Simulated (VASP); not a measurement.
# ZrAlH (Cmcm) in VASP: notebook

Runs on ZrAlH. Level: PBE. Tasks: single point.

Everything below comes from runs of VASP 6.6.1. Logs are shortened: lines on timing, memory, paths and dates and some standing lists are left out, and cuts for length are marked.

### Step 1. The cell of the first run

Symmetry: Cmcm, No. 63, orthorhombic system. The conventional cell has a = 3.508 Å, b = 10.744 Å, c = 4.233 Å, α = 90.00°, β = 90.00°, γ = 90.00°. Within 3.0 Å of H (site symmetry m2m) lie 4 Zr at 2.27 to 2.34 Å and 2 Al at 2.34 Å and 4 H at 2.85 Å. Al (site symmetry m2m) has 4 H at 2.34 to 3.12 Å and 2 Al at 2.61 Å and 7 Zr at 2.85 to 3.11 Å within 3.2 Å. Zr (site symmetry m2m) has 4 H at 2.27 to 2.34 Å and 7 Al at 2.85 to 3.11 Å within 3.2 Å.

### Step 2. Single point, PBE

INCAR reads:

```
SYSTEM = ZrAlH
PREC = Accurate ; ENCUT = 500
EDIFF = 1E-6 ; ISMEAR = -1
SIGMA = 0.1 ; LREAL = .False.
LASPH = .True. ; NELM = 120
ALGO = Normal ; ISIF = 2
LWAVE = .False. ; LCHARG = .False.
GGA = PE ; NBANDS = 25
GGA_COMPAT = .False.
```

KPOINTS reads:

```
Automatic mesh
0
Gamma
  5 5 4
  0 0 0
```

POSCAR reads:

```
ZrAlH
1.0
    3.5077730000      0.0000000000      0.0000000000
    1.7538870000     -5.3720910000      0.0000000000
    0.0000000000      0.0000000000     -4.2328730000
H Al Zr
2 2 2
Direct
    0.2152000000      0.5696000000      0.7500000000
    0.7848000000      0.4304000000      0.2500000000
    0.5710000000      0.8580000000      0.7500000000
    0.4290000000      0.1420000000      0.2500000000
    0.8600000000      0.2800000000      0.7500000000
    0.1400000000      0.7200000000      0.2500000000
```

Potentials or basis: VASP PAW PBE potentials, release 64 (H, Al, Zr_sv).

Run with:

```
$ cat potpaw_PBE.64/H/POTCAR potpaw_PBE.64/Al/POTCAR potpaw_PBE.64/Zr_sv/POTCAR > POTCAR
$ mpirun -np 1 vasp_std > vasp.out
```

OUTCAR:

```text
SYSTEM = ZrAlH
   PREC = Accurate
   ENCUT = 500
   EDIFF = 1E-6
   ISMEAR = -1
   LREAL = .False.
   LASPH = .True.
   NELM = 120
   ISIF = 2
   GGA = PE

 ion  position               nearest neighbor table
   1  0.215  0.570  0.750-   6 2.27   6 2.27   5 2.34   5 2.34
   2  0.785  0.430  0.250-   5 2.27   5 2.27   6 2.34   6 2.34
   3  0.571  0.858  0.750-   4 2.61   4 2.61   6 2.85   6 2.85   6 2.85   6 2.85   5 2.87   5 2.87
                             5 3.11
   4  0.429  0.142  0.250-   3 2.61   3 2.61   5 2.85   5 2.85   5 2.85   5 2.85   6 2.87   6 2.87
                             6 3.11
   5  0.860  0.280  0.750-   2 2.27   2 2.27   1 2.34   1 2.34   4 2.85   4 2.85   4 2.85   4 2.85
                             3 2.87   3 2.87   3 3.11   6 3.63   6 3.63   6 3.63   6 3.63   6 3.68
   6  0.140  0.720  0.250-   1 2.27   1 2.27   2 2.34   2 2.34   3 2.85   3 2.85   3 2.85   3 2.85
                             4 2.87   4 2.87   4 3.11   5 3.63   5 3.63   5 3.63   5 3.63   5 3.68

  LATTYP: Found a base centered orthorhombic cell.
 ALAT       =     3.5077730000
 B/A-ratio  =     3.0629638805
 C/A-ratio  =     1.2067123500

  Lattice vectors:

 A1 = (   1.7538860000,   5.3720910000,   0.0000000000)
 A2 = (   1.7538870000,  -5.3720910000,   0.0000000000)
 A3 = (   0.0000000000,   0.0000000000,  -4.2328730000)

Analysis of symmetry for initial positions (statically):
=====================================================================
 Subroutine PRICEL returns:
 Original cell was already a primitive cell.

 Routine SETGRP: Setting up the symmetry group for a
 base centered orthorhombic supercell.

 Subroutine GETGRP returns: Found  8 space group operations
 (whereof  4 operations were pure point group operations)
 out of a pool of  8 trial point group operations.

The static configuration has the point symmetry C_2h.
 The point group associated with its full space group is D_2h.

Analysis of symmetry for dynamics (positions and initial velocities):
=====================================================================
 Subroutine PRICEL returns:
 Original cell was already a primitive cell.

 Routine SETGRP: Setting up the symmetry group for a
 base centered orthorhombic supercell.

 Subroutine GETGRP returns: Found  8 space group operations
 (whereof  4 operations were pure point group operations)
 out of a pool of  8 trial point group operations.

The dynamic configuration has the point symmetry C_2h.
 The point group associated with its full space group is D_2h.

 Subroutine INISYM returns: Found  8 space group operations
 (whereof  4 operations are pure point group operations),
 and found     1 'primitive' translations

----------------------------------------------------------------------------------------

                                     Primitive cell

  volume of cell :      79.7646

  direct lattice vectors                    reciprocal lattice vectors
     3.507773000  0.000000000  0.000000000     0.285081161  0.093073655  0.000000000
     1.753887000 -5.372091000  0.000000000     0.000000000 -0.186147256  0.000000000
     0.000000000  0.000000000 -4.232873000     0.000000000  0.000000000 -0.236246162

  length of vectors
     3.507773000  5.651148673  4.232873000     0.299889936  0.186147256  0.236246162

  position of ions in fractional coordinates (direct lattice)
     0.215200000  0.569600000  0.750000000
     0.784800000  0.430400000  0.250000000
     0.571000000  0.858000000  0.750000000
     0.429000000  0.142000000  0.250000000
     0.860000000  0.280000000  0.750000000
     0.140000000  0.720000000  0.250000000

  ion indices of the primitive-cell ions
   primitive index   ion index
                 1           1
                 2           2
                 3           3
                 4           4
                 5           5
                 6           6

----------------------------------------------------------------------------------------

 KPOINTS: Automatic mesh

Automatic generation of k-mesh.
 Grid dimensions read from file:
 generate k-points for:    5    5    4

 Generating k-lattice:

  Cartesian coordinates                     Fractional coordinates (reciprocal lattice)
     0.057016232  0.018614731  0.000000000     0.200000000  0.000000000  0.000000000
     0.000000000 -0.037229451  0.000000000     0.000000000  0.200000000  0.000000000
     0.000000000  0.000000000 -0.059061540     0.000000000  0.000000000  0.250000000

  Length of vectors
     0.059977987  0.037229451  0.059061540

  Shift w.r.t. Gamma in fractional coordinates (k-lattice)
     0.000000000  0.000000000  0.000000000

 Subroutine IBZKPT returns following result:
 ===========================================

 Found     27 irreducible k-points:

 Following reciprocal coordinates:
            Coordinates               Weight
  0.000000  0.000000  0.000000      1.000000
  0.200000  0.000000  0.000000      4.000000
  0.400000  0.000000  0.000000      4.000000
  0.000000  0.200000  0.000000      2.000000
  0.400000  0.200000  0.000000      2.000000
 -0.400000  0.200000  0.000000      4.000000
[... 16 lines left out ...]
  0.400000  0.200000  0.500000      2.000000
 -0.400000  0.200000  0.500000      4.000000
 [... further k-points ...]
   k-points           NKPTS =     27   k-points in BZ     NKDIM =     27   number of bands    NBANDS=     25
   number of dos      NEDOS =    301   number of ions     NIONS =      6
   total plane-waves  NPLWV =  37632
   dimension x,y,z NGX =    28 NGY =   42 NGZ =   32
   dimension x,y,z NGXF=    56 NGYF=   84 NGZF=   64
   ions per type =               2   2   2
   NGX,Y,Z   is equivalent  to a cutoff of  13.27, 12.36, 12.57 a.u.
   NGXF,Y,Z  is equivalent  to a cutoff of  26.54, 24.71, 25.14 a.u.
 SYSTEM =  ZrAlH
   PREC   = accura    normal or accurate (medium, high low for compatibility)
   ISTART =      0    job   : 0-new  1-cont  2-samecut
   ICHARG =      2    charge: 1-file 2-atom 10-const
   ISPIN  =      1    spin polarized calculation?
   LNONCOLLINEAR =      F non collinear calculations
   LSORBIT =      F    spin-orbit coupling
   LASPH  =      T    aspherical Exc in radial PAW
   ENCUT  =  500.0 eV  36.75 Ry    6.06 a.u.   6.40 10.30  7.72*2*pi/ulx,y,z
   NELM   =    120;   NELMIN=  2; NELMDL= -5     # of ELM steps
   EDIFF  = 0.1E-05   stopping-criterion for ELM
   LREAL  =      F    real-space projection
   EDIFFG = 0.1E-04   stopping-criterion for IOM
   NSW    =      0    number of steps for IOM
   IBRION =     -1    ionic relax: 0-MD 1-quasi-New 2-CG
   NFREE  =      0    steps in history (QN), initial steepest desc. (CG)
   ISIF   =      2    stress and relaxation
   ISYM   =      2    0-nonsym 1-usesym 2-fastsym
   POTIM  = 0.5000    time-step for ionic-motion
   TEBEG  =    0.0;   TEEND  =   0.0 temperature during run
   PSTRESS=    0.0 pullay stress
   NELECT =      32.0000    total number of electrons
   NUPDOWN=      -1.0000    fix difference up-down
   EMIN   =  10.00;   EMAX   =-10.00  energy-range for DOS
   EFERMI =   0.00;   METHOD = LEGACY
   ISMEAR =    -1;   SIGMA  =   0.10  broadening in eV -4-tet -1-fermi 0-gaus
   EFERMI_NEDOS =   21; number of points for ismear=-14 and -15
   IALGO  =     38    algorithm
   IMIX   =      4    mixing-type and parameters
     AMIX     =   0.40;   BMIX     =  1.00
     AMIX_MAG =   1.60;   BMIX_MAG =  1.00
  volume/ion in A,a.u.               =      13.29        89.71
  Fermi-wavevector in a.u.,A,eV,Ry     =   1.207410  2.281674 19.835105  1.457839
  Thomas-Fermi vector in A             =   2.343049
   LORBIT       =      0    0 simple, 1 ext, 2 COOP (PROOUT), +10 PAW based schemes
   GGA     = PE    functional components
   LHFCALC =     F    Hartree Fock is set to
   AEXX    =    0.0000 exact exchange contribution
   IVDW    =     0    specifies the selected vdW correction
   LEPSILON=     F    determine dielectric tensor
   LRPA    =     F    only Hartree local field effects (RPA)
 non-spin polarized calculation
  energy-cutoff  :      500.00
  volume of cell :       79.76
 maximum number of plane-waves:      2052
 NGX is ok and might be reduce to    28

 number of electron      31.9999999 magnetization

 Free energy of the ion-electron system (eV)
  ---------------------------------------------------
  ext. energy  EPLUGINS =         0.00000000
  ---------------------------------------------------
  free energy    TOTEN  =       -33.64125477 eV

  energy without entropy =      -33.56617333  energy(sigma->0) =      -33.60371405

 E-fermi :   8.9344     XC(G=0): -11.0084

 val. band max:        8.9074435689   @ k =   0.0000   0.4000   0.0000
 cond. band min:       8.9511361336   @ k =   0.0000   0.4000   0.0000
 fundamental gap:      0.0436925647
 Fermi energy:         8.9344196416

 k-point     1 :       0.0000    0.0000    0.0000
  band No.  band energies     occupation
      1     -40.0250      2.00000
      2     -39.9942      2.00000
      3     -18.2411      2.00000
      4     -18.2041      2.00000
      5     -18.1069      2.00000
      6     -17.9683      2.00000
[... 17 lines left out ...]
     24      14.3680      0.00000
     25      14.6995      0.00000

 k-point     2 :       0.2000    0.0000    0.0000
  band No.  band energies     occupation
      1     -40.0167      2.00000
      2     -39.9913      2.00000
      3     -18.2204      2.00000
      4     -18.1804      2.00000
      5     -18.1096      2.00000
      6     -18.0320      2.00000
[... 17 lines left out ...]
     24      13.1966      0.00000
     25      13.8170      0.00000

 k-point     3 :       0.4000    0.0000    0.0000
  band No.  band energies     occupation
      1     -40.0012      2.00000
      2     -39.9886      2.00000
      3     -18.1783      2.00000
      4     -18.1758      2.00000
      5     -18.1640      2.00000
      6     -18.1224      2.00000
[... 552 lines left out ...]
 k-point    23 :       0.4000    0.2000    0.5000
  band No.  band energies     occupation
      1     -39.9934      2.00000
      2     -39.9934      2.00000
      3     -18.2321      2.00000
      4     -18.2321      2.00000
      5     -18.0931      2.00000
      6     -18.0931      2.00000
[... 17 lines left out ...]
     24      13.2748      0.00000
     25      14.4273      0.00000

 k-point    24 :      -0.4000    0.2000    0.5000
  band No.  band energies     occupation
      1     -39.9934      2.00000
      2     -39.9934      2.00000
      3     -18.2450      2.00000
      4     -18.2450      2.00000
      5     -18.1054      2.00000
      6     -18.1054      2.00000
[... 17 lines left out ...]
     24      13.9869      0.00000
     25      14.2324      0.00000

 [... further k-points ...]
[... 5 lines left out ...]
  --------------------------------------------------------------------------------------
  -------------------------------------------------------------------------------------
  Total        2.9021571      0.6063728     -2.4633790     -0.0000001     -0.0000000      0.0000000
  in kB       58.2936725     12.1798016    -49.4802322     -0.0000011     -0.0000000      0.0000000
  external PRESSURE =       6.9977473 kB  Pullay stress =       0.0000000 kB

 VOLUME and BASIS-vectors are now :
 -----------------------------------------------------------------------------
  energy-cutoff  :      500.00
  volume of cell :       79.76
      direct lattice vectors                 reciprocal lattice vectors
     3.507773000  0.000000000  0.000000000     0.285081161  0.093073655  0.000000000
     1.753887000 -5.372091000  0.000000000     0.000000000 -0.186147256  0.000000000
     0.000000000  0.000000000 -4.232873000     0.000000000  0.000000000 -0.236246162

 POSITION                                       TOTAL-FORCE (eV/Angst)
 -----------------------------------------------------------------------------------
      1.75389     -3.05994     -3.17465        -0.000000      0.364642     -0.000000
      3.50777     -2.31215     -1.05822         0.000000     -0.364642     -0.000000
      3.50777     -4.60925     -3.17465        -0.000000      0.044490     -0.000000
      1.75389     -0.76284     -1.05822         0.000000     -0.044490     -0.000000
      3.50777     -1.50419     -3.17465         0.000000     -1.989334      0.000000
      1.75389     -3.86791     -1.05822        -0.000000      1.989334     -0.000000
 -----------------------------------------------------------------------------------
    total drift:                                0.000000      0.000000     -0.000000

  FREE ENERGIE OF THE ION-ELECTRON SYSTEM (eV)
  ---------------------------------------------------
  free  energy   TOTEN  =       -33.6412547728 eV

  energy  without entropy=      -33.5661733330  energy(sigma->0) =      -33.60371405
```

It took 60 s on 1 thread of Intel Xeon 8481C, shared host; peak memory 0.21 GiB.

Results:

| Quantity | Value |
| --- | --- |
| Free energy | -33.6413 eV |
| Pressure | 0.7 GPa |
| Largest force | 1.989 eV/Å |
| Band gap on the k mesh | zero (bands 16 and 17 overlap by 0.57 eV) |

Forces on the atoms (eV/Å):
```
H    0.000  0.365  0.000
H    0.000 -0.365  0.000
Al   0.000  0.044  0.000
Al   0.000 -0.044  0.000
Zr   0.000 -1.989  0.000
Zr   0.000  1.989  0.000
```

Caveat: the k points lie up to 0.38 Å⁻¹ apart, too coarse for converged energies and pressures of a metal; forces of over 1 eV/Å act on the atoms, so gaps and moduli don't describe the material at rest.

### Step 3. Single point, PBE

INCAR reads:

```
  ALGO = Normal
  EDIFF = 1E-6
  ENCUT = 500
  GGA = PE
  GGA_COMPAT = F
  ISIF = 2
  ISMEAR = -1
  LASPH = T
  LCHARG = F
  LREAL = F
  LWAVE = F
  NBANDS = 25
  NELM = 120
  PREC = Accurate
  SIGMA = 0.1
```

KPOINTS reads:

```
k-points
0
Gamma
  5 5 4
```

POSCAR is that of step 2.

Potentials or basis: VASP PAW PBE potentials, release 64 (H, Al, Zr_sv).

Run with:

```
$ cat potpaw_PBE.64/H/POTCAR potpaw_PBE.64/Al/POTCAR potpaw_PBE.64/Zr_sv/POTCAR > POTCAR
$ mpirun -np 1 vasp_std > vasp.out
```

OUTCAR:

```text
EDIFF = 1E-6
   ENCUT = 500
   GGA = PE
   ISIF = 2
   ISMEAR = -1
   LASPH = T
   LREAL = F
   NELM = 120
   PREC = Accurate

 ion  position               nearest neighbor table
   1  0.215  0.570  0.750-   6 2.27   6 2.27   5 2.34   5 2.34
   2  0.785  0.430  0.250-   5 2.27   5 2.27   6 2.34   6 2.34
   3  0.571  0.858  0.750-   4 2.61   4 2.61   6 2.85   6 2.85   6 2.85   6 2.85   5 2.87   5 2.87
                             5 3.11
   4  0.429  0.142  0.250-   3 2.61   3 2.61   5 2.85   5 2.85   5 2.85   5 2.85   6 2.87   6 2.87
[... 887 lines left out ...]
  -------------------------------------------------------------------------------------
  Total        2.9021571      0.6063728     -2.4633790     -0.0000001     -0.0000000      0.0000000
  in kB       58.2936725     12.1798016    -49.4802322     -0.0000011     -0.0000000      0.0000000
  external PRESSURE =       6.9977473 kB  Pullay stress =       0.0000000 kB

 VOLUME and BASIS-vectors are now :
 -----------------------------------------------------------------------------
  energy-cutoff  :      500.00
  volume of cell :       79.76
      direct lattice vectors                 reciprocal lattice vectors
     3.507773000  0.000000000  0.000000000     0.285081161  0.093073655  0.000000000
     1.753887000 -5.372091000  0.000000000     0.000000000 -0.186147256  0.000000000
     0.000000000  0.000000000 -4.232873000     0.000000000  0.000000000 -0.236246162

 POSITION                                       TOTAL-FORCE (eV/Angst)
 -----------------------------------------------------------------------------------
      1.75389     -3.05994     -3.17465        -0.000000      0.364642     -0.000000
      3.50777     -2.31215     -1.05822         0.000000     -0.364642     -0.000000
      3.50777     -4.60925     -3.17465        -0.000000      0.044490     -0.000000
      1.75389     -0.76284     -1.05822         0.000000     -0.044490     -0.000000
      3.50777     -1.50419     -3.17465         0.000000     -1.989334      0.000000
      1.75389     -3.86791     -1.05822        -0.000000      1.989334     -0.000000
 -----------------------------------------------------------------------------------
    total drift:                                0.000000      0.000000     -0.000000

  FREE ENERGIE OF THE ION-ELECTRON SYSTEM (eV)
  ---------------------------------------------------
  free  energy   TOTEN  =       -33.6412547728 eV

  energy  without entropy=      -33.5661733330  energy(sigma->0) =      -33.60371405
```

stdout:

```text
POSCAR found type information on POSCAR H AlZr
 POSCAR found :  3 types and       6 ions
 scaLAPACK will be used
 LDA part: xc-table for (Slater+PW92), standard interpolation
 POSCAR, INCAR and KPOINTS ok, starting setup
 FFT: planning ... GRIDC
 FFT: planning ... GRID_SOFT
 FFT: planning ... GRID
 WAVECAR not read
 entering main loop
```

It took 61 s on 1 thread of Intel Xeon 8481C, shared host; peak memory 0.21 GiB.

Results:

```
Free energy            : -33.6413 eV
Pressure               : 0.7 GPa
Largest force          : 1.989 eV/Å
Band gap on the k mesh : zero (bands 16 and 17 overlap by 0.57 eV)
```

Forces on the atoms (eV/Å):
```
H    0.000  0.365  0.000
H    0.000 -0.365  0.000
Al   0.000  0.044  0.000
Al   0.000 -0.044  0.000
Zr   0.000 -1.989  0.000
Zr   0.000  1.989  0.000
```

Levels at points of the mesh, in eV from the Fermi level:
```csv
k point,band 12,band 13,band 14,band 15,band 16,band 17,band 18,band 19,band 20,band 21
"(0.00, 0.00, 0.00)",-3.53,-2.07,-1.10,0.08,0.08,1.12,1.17,1.43,1.63,1.71
"(0.00, 0.00, 0.50)",-4.30,-2.69,-2.69,-0.54,-0.54,1.02,1.02,2.55,2.55,2.77
```

Caveat: the k points lie up to 0.38 Å⁻¹ apart, too coarse for converged energies and pressures of a metal; forces of over 1 eV/Å act on the atoms, so gaps and moduli don't describe the material at rest.

The gap in the log of VASP goes by the Fermi energy; the results here count the filled bands.